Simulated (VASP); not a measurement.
Write the native input for VASP 6.6.1 that does the following.

- Task: single point
- Functional: r2SCAN
- Potentials or basis: VASP PAW PBE potentials, release 64 (In_d, Te, S)
- Cutoff: 550 eV
- k mesh: 5 × 5 × 2, shifted
- Occupations: methfessel-paxton, width 0.029 eV
- Spin: no spin polarisation
- Dipole correction: no
- Further INCAR settings: ALGO = Normal; EDIFF = 1e-06; NBANDS = 30

In2Te2S:

```
CELL_PARAMETERS angstrom
4.13539 -0.02126 0.00680
-2.08611 3.59298 -0.01792
-2.05796 1.16560 9.61960
ATOMIC_POSITIONS crystal
In 0.12616 0.90730 0.32163
In 0.87896 0.10868 0.67697
Te 0.70845 0.27472 0.15790
Te 0.29497 0.68367 0.83573
S 0.50610 0.49252 0.50398
```

The input as run:

POSCAR

```
In2Te2S
1.0
    4.1353931200     -0.0212616700      0.0067977000
   -2.0861093100      3.5929848100     -0.0179154300
   -2.0579606000      1.1656028300      9.6196033300
In Te S
2 2 1
Direct
    0.1261560000      0.9072990000      0.3216300000
    0.8789630000      0.1086780000      0.6769740000
    0.7084490000      0.2747190000      0.1579050000
    0.2949660000      0.6836720000      0.8357320000
    0.5061010000      0.4925250000      0.5039830000
```

INCAR.step1

```
SYSTEM = In2Te2S
ALGO = Normal ; EDIFF = 1E-5
ENCUT = 550 ; GGA = PE
GGA_COMPAT = .False. ; ISMEAR = 1
LASPH = .True. ; LCHARG = .False.
LREAL = .False. ; LWAVE = .True.
NBANDS = 30 ; NELM = 120
PREC = Accurate ; SIGMA = 0.029
```

INCAR.step2

```
SYSTEM = In2Te2S
ALGO = Normal ; EDIFF = 1E-6
ENCUT = 550 ; GGA_COMPAT = .False.
ISIF = 2 ; ISMEAR = 1
ISTART = 1 ; LASPH = .True.
LCHARG = .False. ; LMIXTAU = .True.
LREAL = .False. ; LWAVE = .False.
METAGGA = R2SCAN ; NBANDS = 30
NELM = 120 ; PREC = Accurate
SIGMA = 0.029
```

KPOINTS

```
Automatic mesh
0
Gamma
  5 5 2
  0 0.5 0.5
```

Potentials or basis: VASP PAW PBE potentials, release 64 (In_d, Te, S).

Launch:

```bash
$ cat potpaw_PBE.64/In_d/POTCAR potpaw_PBE.64/Te/POTCAR potpaw_PBE.64/S/POTCAR > POTCAR
$ cp INCAR.step1 INCAR
$ mpirun -np 1 vasp_std > vasp.out
$ cp INCAR.step2 INCAR
$ mpirun -np 1 vasp_std > vasp.out
```

It gave:

| Item | Value |
| --- | --- |
| Pressure | 0.7 GPa |
| Largest force | 0.909 eV/Å |
| Band gap on the k mesh | 0.04 eV (least direct gap 0.72 eV) |

Caveat: semilocal functionals underestimate gaps, and a narrow one can read as zero; the PAW data sets were made with another functional, which shifts forces and pressure a little; spin-orbit coupling is left out, which moves the levels of the heavy elements; a shifted mesh leaves out Γ, where band edges can lie.

Wall time 5.7 min on 1 thread of Intel(R) Xeon(R) Processor (Emerald Rapids), on a shared host, peak memory 0.36 GiB.
